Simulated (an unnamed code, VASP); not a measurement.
Two plane-wave programs on TlMoS2

INCAR

```
SYSTEM = TlMoS2
PREC = Accurate ; ENCUT = 520
EDIFF = 1E-6 ; ISMEAR = 0
SIGMA = 0.05 ; LREAL = .False.
LASPH = .True. ; NELM = 150
ALGO = Normal ; ISIF = 2
LWAVE = .False. ; LCHARG = .False.
ISPIN = 2 ; MAGMOM = 0 3 0 0
LORBIT = 11 ; LMAXMIX = 4
LDAU = .True. ; LDAUTYPE = 2
LDAUL = -1 2 -1 ; LDAUU = 0 8 0
LDAUJ = 0 0 0 ; LDAUPRINT = 1
GGA = PE ; NBANDS = 32
```

File KPOINTS:

```
regular mesh
0
Gamma
  6 6 6
  0 0 0
```

File POSCAR:

```
TlMoS2
1.0
    1.9371054200      1.1183883400      7.0324318700
   -1.9371054200      1.1183883400      7.0324318700
    0.0000000000     -2.2367766700      7.0324318700
Tl Mo S
1 1 2
Direct
    0.5000000000      0.5000000000      0.5000000000
    0.0000000000      0.0000000000      0.0000000000
    0.2667000000      0.2667000000      0.2667000000
    0.7333000000      0.7333000000      0.7333000000
```

Input for the unnamed code:

```yaml
crystal:
  lattice:
    - [1.93710542, 1.11838834, 7.03243187]
    - [-1.93710542, 1.11838834, 7.03243187]
    - [0.0, -2.23677667, 7.03243187]
  atoms:
    - { symbol: Tl, position: [0.5, 0.5, 0.5] }
    - { symbol: Mo, position: [0.0, 0.0, 0.0], spin: 3.0 }
    - { symbol: S, position: [0.2667, 0.2667, 0.2667] }
    - { symbol: S, position: [0.7333, 0.7333, 0.7333] }
basis:
  ecutwfc: 420
  ecutrho_ratio: 4
kpoints:
  mp_grid: { grid: [6, 6, 6] }
hamiltonian:
  xc: pbe
  hubbard: { sites: [{ site: 1, l: d, u_eff: 8.0 }] }
scf:
  occupations: { method: gaussian, width: 0.05 }
  lower_state_search: "off"
  max_iter: 150
output:
  forces: true
  stress: true
  eigenvalues: true
  populations: true
  hubbard: { sites: [{ site: 1, l: d }] }
magnetization:
  spin_polarized: true
```

Alike in both runs: task single point; functional PBE; k mesh 6 × 6 × 6; occupations gaussian, width 0.05 eV; collinear spin; Hubbard terms Mo d U = 8.0 eV.

```csv
,VASP,unnamed code
version,VASP 6.6.1,unnamed code
potentials or method,"VASP PAW PBE potentials, release 64 (Tl_d, Mo_sv, S)","scalar-relativistic, plane waves, PAW"
plane-wave cutoff (eV),520,420
valence electrons in the cell,39,39
```

|  | VASP | unnamed code | unnamed code less VASP |
| --- | --- | --- | --- |
| gap on the k mesh at the Fermi level (eV) | 1.00 | 0.12 | -0.880 |
| least direct gap on the mesh (eV) | 1.81 | 0.89 | -0.916 |
| pressure (GPa) | 2.5 | 2.1 | -0.32 |
| traceless stress, the component that is largest in VASP (GPa) | 1.22 | 0.25 | -0.973 |
| rms of the force components (eV/Å) | 0.227 | 0.232 | +0.0045 |
| net moment per atom (μB) | 0.75 | 0.75 | 0.000 |
| size of the moment on the site where the two differ most (μB) | 2.96 | 2.72 | -0.243 |

Site moments also hang on the region over which each program counts them. The programs project onto different local orbitals, so the same U acts differently, and such runs can settle in different states. Atom by atom the forces differ by 0.004 eV/Å (rms over components).

Neither program's run includes spin-orbit coupling.

How long it took:

- unnamed code: 5.4 s of wall time on 2 threads of an AMD EPYC 7R13 (Zen 3), started by `dft run input.yaml --threads 2 --pin off --max-ram 3072MiB --backend cpu --events-out ev --progress --plain --runs-dir out`.

Each run was timed once on a shared host, so it is rough. A run may also have computed things that aren't shown. The unnamed code was a development build. These times show the scale of the cost.
